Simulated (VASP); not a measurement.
Write the native input for VASP 6.6.1 that does the following.

```
Task                   : single point
Functional             : PBE
Dispersion             : D3(BJ)
Potentials or basis    : VASP PAW PBE potentials, release 64 (Zr_sv, S)
Cutoff                 : 400 eV
k mesh                 : 9 × 9 × 1
Occupations            : gaussian, width 0.02 eV
Spin                   : no spin polarisation
Dipole correction      : yes
Further INCAR settings : ALGO = Normal; EDIFF = 1e-06; NBANDS = 19; NELMDL = -8
```

The structure of ZrS2 lies in POSCAR:

```
ZrS2
1.0
    3.5420000000      0.0000000000      0.0000000000
   -1.7710000000      3.0674619802      0.0000000000
    0.0000000000      0.0000000000     32.0000000000
Zr S
1 2
Direct
    0.0000000000      0.0000000000      0.5000000000
    0.3333333333      0.6666666667      0.5492343750
    0.3333333333      0.6666666667      0.4507656250
```

The input as run:

INCAR

```
SYSTEM = ZrS2
PREC = Accurate ; ENCUT = 400
EDIFF = 1E-6 ; ISMEAR = 0
SIGMA = 0.02 ; LREAL = .FALSE.
LASPH = .TRUE. ; NELM = 120
ALGO = Normal ; ISIF = 2
LWAVE = .FALSE. ; LCHARG = .TRUE.
LDIPOL = .TRUE. ; IDIPOL = 3
DIPOL = 0.5 0.5 0.500 ; GGA = PE
IVDW = 12 ; LELF = .TRUE.
LVHAR = .TRUE. ; LVACPOTAV = .TRUE.
NBANDS = 19 ; GGA_COMPAT = .FALSE.
NELMDL = -8
```

KPOINTS

```
regular mesh
0
G
  9 9 1
  0 0 0
```

Potentials or basis: VASP PAW PBE potentials, release 64 (Zr_sv, S).

The run is started by

```console
$ cat potpaw_PBE.64/Zr_sv/POTCAR potpaw_PBE.64/S/POTCAR > POTCAR
$ mpirun -np 1 vasp_std > vasp.out
```

Results of the run:

```json
{"Band gap on the k mesh": "1.03 eV (least direct gap 1.27 eV)", "Dispersion energy per atom": "-0.254 eV"}
```

Run time: 46 s on 1 thread of Intel(R) Xeon(R) 6975P-C (Granite Rapids) (shared host), peak memory 0.35 GiB.
